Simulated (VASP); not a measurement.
# Si2W (I4/mmm) in VASP: settings compared, part 2 of 3

VASP 6.6.1. The steps go on from the part before.

## (3) Relaxation of cell and atoms, revPBE

File INCAR:

```
PREC = Accurate ; ENCUT = 600
EDIFF = 1E-6 ; ISMEAR = -1
SIGMA = 0.05 ; LREAL = False
LASPH = True ; NELM = 80
ALGO = Normal ; ISIF = 3
LWAVE = False ; LCHARG = False
GGA = RE ; IBRION = 2
NSW = 60 ; EDIFFG = -0.01
```

File KPOINTS:

```
Automatic mesh
0
Gamma
  12 12 12
```

File POSCAR:

```
Si2W
1.0
   -1.6069000000      1.6069000000      3.9149500000
    1.6069000000     -1.6069000000      3.9149500000
    1.6069000000      1.6069000000     -3.9149500000
W Si
1 2
Direct
    0.0000000000      0.0000000000      0.0000000000
    0.6653000000      0.6653000000      0.0000000000
    0.3347000000      0.3347000000      0.0000000000
```

Potentials or basis: VASP PAW PBE potentials, release 64 (W_sv, Si).

On the command line:

```console
cat potpaw_PBE.64/W_sv/POTCAR potpaw_PBE.64/Si/POTCAR > POTCAR
mpirun -np 1 vasp_std > vasp.out
```

OUTCAR:

```text
PREC = Accurate
   ENCUT = 600
   EDIFF = 1E-6
   ISMEAR = -1
   LREAL = False
   LASPH = True
   NELM = 80
   ISIF = 3
   GGA = RE
   IBRION = 2
   NSW = 60
   EDIFFG = -0.01

 ion  position               nearest neighbor table
   1  0.000  0.000  0.000-   2 2.62   2 2.62   2 2.62   3 2.62   2 2.62   3 2.62   3 2.62   3 2.62
                             2 2.62   3 2.62
   2  0.665  0.665  0.000-   3 2.59   1 2.62   1 2.62   1 2.62   1 2.62   1 2.62   3 2.63   3 2.63
                             3 2.63   3 2.63
   3  0.335  0.335  0.000-   2 2.59   1 2.62   1 2.62   1 2.62   1 2.62   1 2.62   2 2.63   2 2.63
                             2 2.63   2 2.63

  LATTYP: Found a body centered tetragonal cell.
 ALAT       =     3.2138000000
 C/A-ratio  =     2.4363370465

  Lattice vectors:

 A1 = (  -1.6069000000,   1.6069000000,   3.9149500000)
 A2 = (   1.6069000000,  -1.6069000000,   3.9149500000)
 A3 = (   1.6069000000,   1.6069000000,  -3.9149500000)

Analysis of symmetry for initial positions (statically):
=====================================================================
 Subroutine PRICEL returns:
 Original cell was already a primitive cell.

 Routine SETGRP: Setting up the symmetry group for a
 body centered tetragonal supercell.

 Subroutine GETGRP returns: Found 16 space group operations
 (whereof 16 operations were pure point group operations)
 out of a pool of 16 trial point group operations.

The static configuration has the point symmetry D_4h.

Analysis of symmetry for dynamics (positions and initial velocities):
=====================================================================
 Subroutine PRICEL returns:
 Original cell was already a primitive cell.

 Routine SETGRP: Setting up the symmetry group for a
 body centered tetragonal supercell.

 Subroutine GETGRP returns: Found 16 space group operations
 (whereof 16 operations were pure point group operations)
 out of a pool of 16 trial point group operations.

The dynamic configuration has the point symmetry D_4h.

 Subroutine INISYM returns: Found 16 space group operations
 (whereof 16 operations are pure point group operations),
 and found     1 'primitive' translations

----------------------------------------------------------------------------------------

                                     Primitive cell

  volume of cell :      40.4356

  direct lattice vectors                    reciprocal lattice vectors
    -1.606900000  1.606900000  3.914950000     0.000000000  0.311158131  0.127715552
     1.606900000 -1.606900000  3.914950000     0.311158131  0.000000000  0.127715552
     1.606900000  1.606900000 -3.914950000     0.311158131  0.311158131  0.000000000

  length of vectors
     4.526708376  4.526708376  4.526708376     0.336348992  0.336348992  0.440044048

  position of ions in fractional coordinates (direct lattice)
     0.000000000  0.000000000  0.000000000
     0.665300000  0.665300000  0.000000000
     0.334700000  0.334700000  0.000000000

  ion indices of the primitive-cell ions
   primitive index   ion index
                 1           1
                 2           2
                 3           3

[... 60 lines left out ...]
   NGXF,Y,Z  is equivalent  to a cutoff of  26.44, 26.44, 26.44 a.u.
 SYSTEM =  unknown system
   PREC   = accura    normal or accurate (medium, high low for compatibility)
   ISTART =      0    job   : 0-new  1-cont  2-samecut
   ICHARG =      2    charge: 1-file 2-atom 10-const
   ISPIN  =      1    spin polarized calculation?
   LNONCOLLINEAR =      F non collinear calculations
   LSORBIT =      F    spin-orbit coupling
   LASPH  =      T    aspherical Exc in radial PAW
   ENCUT  =  600.0 eV  44.10 Ry    6.64 a.u.   9.04  9.04  9.04*2*pi/ulx,y,z
   NELM   =     80;   NELMIN=  2; NELMDL= -5     # of ELM steps
   EDIFF  = 0.1E-05   stopping-criterion for ELM
   LREAL  =      F    real-space projection
   EDIFFG = -.1E-01   stopping-criterion for IOM
   NSW    =     60    number of steps for IOM
   IBRION =      2    ionic relax: 0-MD 1-quasi-New 2-CG
   NFREE  =      1    steps in history (QN), initial steepest desc. (CG)
   ISIF   =      3    stress and relaxation
   ISYM   =      2    0-nonsym 1-usesym 2-fastsym
   POTIM  = 0.5000    time-step for ionic-motion
   TEBEG  =    0.0;   TEEND  =   0.0 temperature during run
   PSTRESS=    0.0 pullay stress
   NELECT =      22.0000    total number of electrons
   NUPDOWN=      -1.0000    fix difference up-down
   EMIN   =  10.00;   EMAX   =-10.00  energy-range for DOS
   EFERMI =   0.00;   METHOD = LEGACY
   ISMEAR =    -1;   SIGMA  =   0.05  broadening in eV -4-tet -1-fermi 0-gaus
   EFERMI_NEDOS =   21; number of points for ismear=-14 and -15
   IALGO  =     38    algorithm
   IMIX   =      4    mixing-type and parameters
     AMIX     =   0.40;   BMIX     =  1.00
     AMIX_MAG =   1.60;   BMIX_MAG =  1.00
  volume/ion in A,a.u.               =      13.48        90.96
  Fermi-wavevector in a.u.,A,eV,Ry     =   1.336476  2.525573 24.302284  1.786167
  Thomas-Fermi vector in A             =   2.465099
   LORBIT       =      0    0 simple, 1 ext, 2 COOP (PROOUT), +10 PAW based schemes
   GGA     = RE    functional components
   LHFCALC =     F    Hartree Fock is set to
   AEXX    =    0.0000 exact exchange contribution
   IVDW    =     0    specifies the selected vdW correction
   LEPSILON=     F    determine dielectric tensor
   LRPA    =     F    only Hartree local field effects (RPA)
 conjugate gradient relaxation of ions
 non-spin polarized calculation
  energy-cutoff  :      600.00
  volume of cell :       40.44
 maximum number of plane-waves:      1372
   NGX = 19   NGY = 19   NGZ = 19

--------------------------------------- Ionic step        1  -------------------------------------------

 number of electron      21.9999999 magnetization

 Free energy of the ion-electron system (eV)
  ---------------------------------------------------
  ext. energy  EPLUGINS =         0.00000000
  ---------------------------------------------------
  free energy    TOTEN  =       -23.88352857 eV

  energy without entropy =      -23.88157959  energy(sigma->0) =      -23.88255408

------------------------ aborting loop because EDIFF is reached ----------------------------------------

  FORCE on cell =-STRESS in cart. coord.  units (eV):
  Direction    XX          YY          ZZ          XY          YZ          ZX
  --------------------------------------------------------------------------------------
  -------------------------------------------------------------------------------------
  Total        1.2580470      1.2580470      1.4029734      0.0000000      0.0000000     -0.0000000
  in kB       49.8475166     49.8475166     55.5899283      0.0000000      0.0000000     -0.0000000
  external PRESSURE =      51.7616539 kB  Pullay stress =       0.0000000 kB
[... 172 lines left out ...]
--------------------------------------- Ionic step        6  -------------------------------------------

 number of electron      22.0000000 magnetization

 Free energy of the ion-electron system (eV)
  ---------------------------------------------------
  ext. energy  EPLUGINS =         0.00000000
  ---------------------------------------------------
  free energy    TOTEN  =       -23.89838997 eV

  energy without entropy =      -23.89637117  energy(sigma->0) =      -23.89738057

 E-fermi :  11.7171     XC(G=0): -12.4023

 val. band max:       11.6675172572   @ k =  -0.3333  -0.4167   0.3333
 cond. band min:      11.7294369325   @ k =  -0.4167  -0.4167   0.3333
 fundamental gap:      0.0619196753
 Fermi energy:        11.7170959007

 k-point     1 :       0.0000    0.0000    0.0000
  band No.  band energies     occupation
      1     -62.2156      2.00000
      2     -26.4495      2.00000
      3     -26.4435      2.00000
      4     -26.4435      2.00000
      5      -2.1897      2.00000
      6       4.9975      2.00000
      7       7.9570      2.00000
      8       8.5019      2.00000
      9       8.9191      2.00000
     10       8.9191      2.00000
     11      12.3005      0.00002
     12      14.3239      0.00000
     13      14.6659      0.00000
     14      14.7179      0.00000
[... 401 lines left out ...]
      2     -26.6207      2.00000
      3     -26.4741      2.00000
      4     -26.4297      2.00000
      5       0.8376      2.00000
      6       3.4999      2.00000
      7       6.0471      2.00000
      8       7.2277      2.00000
      9       8.8913      2.00000
     10       9.3711      2.00000
     11       9.5413      2.00000
     12      13.7332      0.00000
     13      14.3146      0.00000
     14      15.0196      0.00000
     15      16.3255      0.00000

 [... further k-points ...]

------------------------ aborting loop because EDIFF is reached ----------------------------------------

  FORCE on cell =-STRESS in cart. coord.  units (eV):
  Direction    XX          YY          ZZ          XY          YZ          ZX
  --------------------------------------------------------------------------------------
  -------------------------------------------------------------------------------------
  Total        0.0109791      0.0109791      0.0225526      0.0000000     -0.0000000      0.0000000
  in kB        0.4254142      0.4254142      0.8738632      0.0000000     -0.0000000      0.0000000
  external PRESSURE =       0.5748972 kB  Pullay stress =       0.0000000 kB
[... 18 lines left out ...]
  FREE ENERGIE OF THE ION-ELECTRON SYSTEM (eV)
  ---------------------------------------------------
  free  energy   TOTEN  =       -23.8983899682 eV

  energy  without entropy=      -23.8963711715  energy(sigma->0) =      -23.89738057

 reached required accuracy - stopping structural energy minimisation
```

OSZICAR:

```text
N       E                     dE             d eps       ncg     rms          rms(c)
DAV:   1     0.136509767961E+03    0.13651E+03   -0.12147E+04  4890   0.164E+03
DAV:   2    -0.202563272785E+02   -0.15677E+03   -0.15470E+03  5583   0.382E+02
DAV:   3    -0.246901598272E+02   -0.44338E+01   -0.43363E+01  6605   0.542E+01
[... 42 lines left out ...]
       N       E                     dE             d eps       ncg     rms          rms(c)
DAV:   1    -0.238984052259E+02   -0.20065E-04   -0.55418E-04  5541   0.233E-01    0.201E-02
DAV:   2    -0.238983934348E+02    0.11791E-04   -0.23576E-05  5856   0.399E-02    0.102E-02
DAV:   3    -0.238983899833E+02    0.34515E-05   -0.95507E-06  6297   0.233E-02    0.302E-03
DAV:   4    -0.238983899682E+02    0.15070E-07   -0.42611E-07  2564   0.531E-03
   6 F= -.23898390E+02 E0= -.23897381E+02  d E =-.400396E-04
```

It took 11 min on 1 thread of AMD EPYC 7R43 (Zen 3), shared host; peak memory 0.27 GiB.

Results:

| Item | Value |
| --- | --- |
| Free energy | -23.8984 eV |
| Relaxed volume | 13.78 Å³/atom |
| Relaxed cell | a = 4.560 Å, b = 4.560 Å, c = 4.560 Å, α = 138.41°, β = 138.41°, γ = 60.28° |
| Space group after relaxing (to 0.1 Å) | I4/mmm (No. 139) |
| Energy gained by relaxing | 5.0 meV/atom |
| Ionic steps | 6 |
| Pressure after relaxing | 0.1 GPa |
| Largest force after relaxing | 0.004 eV/Å |
| Band gap on the k mesh | zero (bands 11 and 12 overlap by 1.26 eV) |

Forces on the atoms (eV/Å):
```
W    0.000  0.000  0.000
Si   0.000  0.000  0.004
Si   0.000  0.000 -0.004
```

The path:
```
step  energy change (eV)  largest force (eV/Å)  pressure (GPa)  volume (Å³)
   1              0.0000                0.1065            5.18        40.44
   2              0.0296                0.1486           -7.96        43.04
   3             -0.0148                0.0069           -0.05        41.36
   4             -0.0148                0.0087            0.05        41.34
   5             -0.0149                0.0020            0.06        41.35
   6             -0.0149                0.0038            0.06        41.35
```

Final structure:
```cif
data_structure
_symmetry_space_group_name_H-M 'P 1'
_symmetry_Int_Tables_number 1
_cell_length_a 4.5600
_cell_length_b 4.5600
_cell_length_c 4.5600
_cell_angle_alpha 138.406
_cell_angle_beta 138.406
_cell_angle_gamma 60.282
_cell_volume 41.35
loop_
_atom_site_label
_atom_site_type_symbol
_atom_site_fract_x
_atom_site_fract_y
_atom_site_fract_z
_atom_site_occupancy
W1 W 0.00000 0.00000 0.00000 1
Si1 Si 0.66557 0.66557 0.00000 1
Si2 Si 0.33443 0.33443 0.00000 1
```

Levels at points of the mesh, in eV from the Fermi level:
```csv
k point,band 9,band 10,band 11,band 12,band 13,band 14
"(0.00, 0.00, 0.00)",-2.80,-2.80,0.58,2.61,2.95,3.00
"(0.50, 0.00, 0.00)",-2.74,-2.70,-0.43,2.62,2.73,3.88
"(0.50, 0.50, 0.00)",-4.95,-3.17,-1.78,2.70,2.88,3.03
"(0.50, 0.50, 0.50)",-0.86,-0.86,-0.49,-0.49,0.76,4.42
```

Caveat: the PAW data sets were made with another functional, which shifts forces and pressure a little; spin-orbit coupling is left out, which moves the levels of the heavy elements. Zero-point motion and thermal expansion aren't in these numbers.

## (4) Relaxation of cell and atoms, BLYP

File INCAR:

```
PREC = Accurate
ENCUT = 600
EDIFF = 1E-6
ISMEAR = -1
SIGMA = 0.05
LREAL = F
LASPH = T
NELM = 60
ALGO = Normal
ISIF = 3
LWAVE = F
LCHARG = F
GGA = B5
ALDAX = 1.0
AGGAX = 1.0
AGGAC = 1.0
ALDAC = 0.0
IBRION = 2
NSW = 60
EDIFFG = -0.01
```

File KPOINTS:

```
regular mesh
0
Gamma
  12 12 12
```

POSCAR is that of step 3.

On the command line:

```console
cat potpaw_PBE.64/W_sv/POTCAR potpaw_PBE.64/Si/POTCAR > POTCAR
mpirun -np 1 vasp_std > vasp.out
```

Wall time 17 min (1 thread of AMD EPYC 7R43 (Zen 3), shared host); peak memory 0.26 GiB.

It converged, with:

```yaml
Free_energy: -20.7007 eV
Relaxed_volume: 14.37 Å³/atom
Relaxed_cell: a = 4.611 Å, b = 4.611 Å, c = 4.611 Å, α = 138.19°, β = 138.19°, γ = 60.61°
Space_group_after_relaxing_to_0.1_Å: I4/mmm (No. 139)
Energy_gained_by_relaxing: 35.1 meV/atom
Ionic_steps: 7
Pressure_after_relaxing: 0.0 GPa
Largest_force_after_relaxing: 0.004 eV/Å
Band_gap_on_the_k_mesh: zero (bands 11 and 12 overlap by 1.11 eV)
```

Forces in eV/Å, atoms in the order of the input:
```
W    0.000  0.000  0.000
Si   0.000  0.000 -0.004
Si   0.000  0.000  0.004
```

The path:
```
step  energy change (eV)  largest force (eV/Å)  pressure (GPa)  volume (Å³)
   1              0.0000                0.0134           13.37        40.44
   2              0.1085                0.3671          -14.27        47.38
   3             -0.1028                0.1626           -0.32        43.11
   4             -0.1029                0.1592           -0.03        43.05
   5             -0.1050                0.0489            0.01        43.09
   6             -0.1050                0.0505            0.00        43.09
   7             -0.1053                0.0036            0.02        43.10
```

Final structure:
```cif
data_structure
_symmetry_space_group_name_H-M 'P 1'
_symmetry_Int_Tables_number 1
_cell_length_a 4.6108
_cell_length_b 4.6108
_cell_length_c 4.6108
_cell_angle_alpha 138.192
_cell_angle_beta 138.192
_cell_angle_gamma 60.610
_cell_volume 43.10
loop_
_atom_site_label
_atom_site_type_symbol
_atom_site_fract_x
_atom_site_fract_y
_atom_site_fract_z
_atom_site_occupancy
W1 W 0.00000 0.00000 0.00000 1
Si1 Si 0.66414 0.66414 0.00000 1
Si2 Si 0.33586 0.33586 0.00000 1
```

Levels at points of the mesh, in eV from the Fermi level:
| k point | band 7 | band 8 | band 9 | band 10 | band 11 | band 12 | band 13 | band 14 | band 15 |
| --- | --- | --- | --- | --- | --- | --- | --- | --- | --- |
| (0.00, 0.00, 0.00) | -3.71 | -2.89 | -2.64 | -2.64 | 0.49 | 2.35 | 2.86 | 2.86 | 5.32 |
| (0.50, 0.00, 0.00) | -5.34 | -4.47 | -2.65 | -2.45 | -0.35 | 2.39 | 2.70 | 3.80 | 3.89 |
| (0.50, 0.50, 0.00) | -5.51 | -5.45 | -4.65 | -2.89 | -1.55 | 2.63 | 2.67 | 2.79 | 3.84 |
| (0.50, 0.50, 0.50) | -3.33 | -2.30 | -0.80 | -0.80 | -0.45 | -0.45 | 0.65 | 4.04 | 4.34 |

Caveat: the PAW data sets were made with another functional, which shifts forces and pressure a little; spin-orbit coupling is left out, which moves the levels of the heavy elements. BLYP gives volumes clearly too large for solids.

(Part 2 of 3 ends here.)

The gap in the log of VASP goes by the Fermi energy; the results here count the filled bands.